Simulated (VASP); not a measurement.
# InSb (rocksalt type) (Fm-3m) in VASP: notebook, part 2 of 2

VASP 6.6.1.

### Step 3. Relaxation of cell and atoms, PBE, target pressure 10 GPa, at which the enthalpy is minimised

INCAR reads:

```
PREC = Accurate ; ENCUT = 600
EDIFF = 1E-6 ; ISMEAR = -1
SIGMA = 0.1 ; LREAL = F
LASPH = T ; NELM = 100
ALGO = Normal ; ISIF = 3
LWAVE = F ; LCHARG = F
GGA = PE ; IBRION = 2
NSW = 32 ; EDIFFG = -0.005
PSTRESS = 100.0
```

KPOINTS reads:

```
Automatic mesh
0
Gamma
  12 12 12
```

POSCAR reads:

```
InSb
1.0
    0.0000000000      2.9283191979      2.9283191979
    2.9283191979      0.0000000000      2.9283191979
    2.9283191979      2.9283191979      0.0000000000
In Sb
1 1
Direct
    0.0000000000      0.0000000000      0.0000000000
    0.5000000000      0.5000000000      0.5000000000
```

Potentials or basis: VASP PAW PBE potentials, release 64 (In_d, Sb).

Launch:

```sh
cat potpaw_PBE.64/In_d/POTCAR potpaw_PBE.64/Sb/POTCAR > POTCAR
mpirun -np 1 vasp_std > vasp.out
```

OUTCAR:

```text
PREC = Accurate
   ENCUT = 600
   EDIFF = 1E-6
   ISMEAR = -1
   LREAL = F
   LASPH = T
   NELM = 100
   ISIF = 3
   GGA = PE
   IBRION = 2
   NSW = 32
   EDIFFG = -0.005
   PSTRESS = 100.0

 ion  position               nearest neighbor table
   1  0.000  0.000  0.000-   2 2.93   2 2.93   2 2.93   2 2.93   2 2.93   2 2.93
   2  0.500  0.500  0.500-   1 2.93   1 2.93   1 2.93   1 2.93   1 2.93   1 2.93

  LATTYP: Found a face centered cubic cell.
 ALAT       =     5.8566383958

  Lattice vectors:

 A1 = (   0.0000000000,   2.9283191979,   2.9283191979)
 A2 = (   2.9283191979,   0.0000000000,   2.9283191979)
 A3 = (   2.9283191979,   2.9283191979,   0.0000000000)

Analysis of symmetry for initial positions (statically):
=====================================================================
 Subroutine PRICEL returns:
 Original cell was already a primitive cell.

 Routine SETGRP: Setting up the symmetry group for a
 face centered cubic supercell.

 Subroutine GETGRP returns: Found 48 space group operations
 (whereof 48 operations were pure point group operations)
 out of a pool of 48 trial point group operations.

The static configuration has the point symmetry O_h .

Analysis of symmetry for dynamics (positions and initial velocities):
=====================================================================
 Subroutine PRICEL returns:
 Original cell was already a primitive cell.

 Routine SETGRP: Setting up the symmetry group for a
 face centered cubic supercell.

 Subroutine GETGRP returns: Found 48 space group operations
 (whereof 48 operations were pure point group operations)
 out of a pool of 48 trial point group operations.

The dynamic configuration has the point symmetry O_h .

 Subroutine INISYM returns: Found 48 space group operations
 (whereof 48 operations are pure point group operations),
 and found     1 'primitive' translations

----------------------------------------------------------------------------------------

[... 119 lines left out ...]
   AEXX    =    0.0000 exact exchange contribution
   IVDW    =     0    specifies the selected vdW correction
   LEPSILON=     F    determine dielectric tensor
   LRPA    =     F    only Hartree local field effects (RPA)
 conjugate gradient relaxation of ions
 non-spin polarized calculation
  energy-cutoff  :      600.00
  volume of cell :       50.22
 maximum number of plane-waves:      1700
 NGX is ok and might be reduce to    36

 number of electron      17.9999999 magnetization

 Free energy of the ion-electron system (eV)
  ---------------------------------------------------
  ext. energy  EPLUGINS =         0.00000000
  ---------------------------------------------------
  free energy    TOTEN  =        -6.46950008 eV

  energy without entropy =       -6.43293197  energy(sigma->0) =       -6.45121602

 E-fermi :   8.3801     XC(G=0): -10.3709

 val. band max:        8.3630904534   @ k =   0.3333   0.0833   0.0000
 cond. band min:       8.4332149220   @ k =   0.2500   0.0000   0.0000
 fundamental gap:      0.0701244686
 Fermi energy:         8.3800808437

 k-point     1 :       0.0000    0.0000    0.0000
  band No.  band energies     occupation
      1      -6.2474      2.00000
      2      -6.2474      2.00000
      3      -6.2083      2.00000
      4      -6.2083      2.00000
      5      -6.2083      2.00000
      6      -3.5471      2.00000
      7       8.3030      1.36738
      8       8.3030      1.36738
      9       8.3030      1.36738
     10       9.0172      0.00341
     11      14.6422      0.00000
     12      14.6422      0.00000
     13      14.6422      0.00000
[... 354 lines left out ...]
  band No.  band energies     occupation
      1      -6.3352      2.00000
      2      -6.2920      2.00000
      3      -6.2066      2.00000
      4      -6.1738      2.00000
      5      -6.1610      2.00000
      6      -1.0436      2.00000
      7       1.6219      2.00000
      8       6.2903      2.00000
      9       7.9291      1.97823
     10       9.5480      0.00002
     11      12.1512      0.00000
     12      12.7443      0.00000
     13      15.0813      0.00000

 [... further k-points ...]
[... 5 lines left out ...]
  --------------------------------------------------------------------------------------
  -------------------------------------------------------------------------------------
  Total        3.1381743      3.1381743      3.1381743      0.0000000     -0.0000000      0.0000000
  in kB      100.1157498    100.1157498    100.1157498      0.0000000     -0.0000000      0.0000000
  external PRESSURE =       0.1157498 kB  Pullay stress =     100.0000000 kB

 VOLUME and BASIS-vectors are now :
 -----------------------------------------------------------------------------
  energy-cutoff  :      600.00
  volume of cell :       50.22
      direct lattice vectors                 reciprocal lattice vectors
     0.000000000  2.928319198  2.928319198    -0.170746413  0.170746413  0.170746413
     2.928319198  0.000000000  2.928319198     0.170746413 -0.170746413  0.170746413
     2.928319198  2.928319198  0.000000000     0.170746413  0.170746413 -0.170746413

 POSITION                                       TOTAL-FORCE (eV/Angst)
 -----------------------------------------------------------------------------------
      0.00000      0.00000      0.00000         0.000000     -0.000000      0.000000
      2.92832      2.92832      2.92832        -0.000000      0.000000     -0.000000
 -----------------------------------------------------------------------------------
    total drift:                               -0.000000      0.000000      0.000000

  FREE ENERGIE OF THE ION-ELECTRON SYSTEM (eV)
  ---------------------------------------------------
  free  energy   TOTEN  =        -6.4695000767 eV

  energy  without entropy=       -6.4329319677  energy(sigma->0) =       -6.45121602

  enthalpy is  TOTEN    =        -3.3349540057 eV   P V=        3.1345460710

 reached required accuracy - stopping structural energy minimisation
```

Run time: 22 s. Hardware: 1 thread of Intel Xeon 6975P-C (Granite Rapids), shared host; peak memory 0.24 GiB.

Results:

```
Free energy             : -6.4695 eV
Pressure after relaxing : 10.0 GPa
Band gap on the k mesh  : zero (bands 9 and 10 overlap by 3.27 eV)
```

Final structure:
```
In Sb
1.0
     0.00000    2.92832    2.92832
     2.92832    0.00000    2.92832
     2.92832    2.92832    0.00000
In Sb
1 1
Direct
  0.00000 0.00000 0.00000
  0.50000 0.50000 0.50000
```

Levels at points of the mesh, in eV from the Fermi level:
| k point | band 7 | band 8 | band 9 | band 10 | band 11 | band 12 |
| --- | --- | --- | --- | --- | --- | --- |
| (0.00, 0.00, 0.00) | -0.08 | -0.08 | -0.08 | 0.64 | 6.26 | 6.26 |
| (0.50, 0.00, 0.00) | -7.14 | 0.42 | 0.42 | 2.37 | 2.46 | 2.46 |
| (0.50, 0.50, 0.00) | -5.24 | -3.23 | -2.55 | -2.55 | 2.99 | 9.27 |

Caveat: the relaxation stopped at its first step, so nothing moved; the cell is relaxed towards a set pressure, so the run minimises the enthalpy, not the energy; spin-orbit coupling is left out, which moves the levels of the heavy elements.

The gap in the log of VASP goes by the Fermi energy; the results here count the filled bands.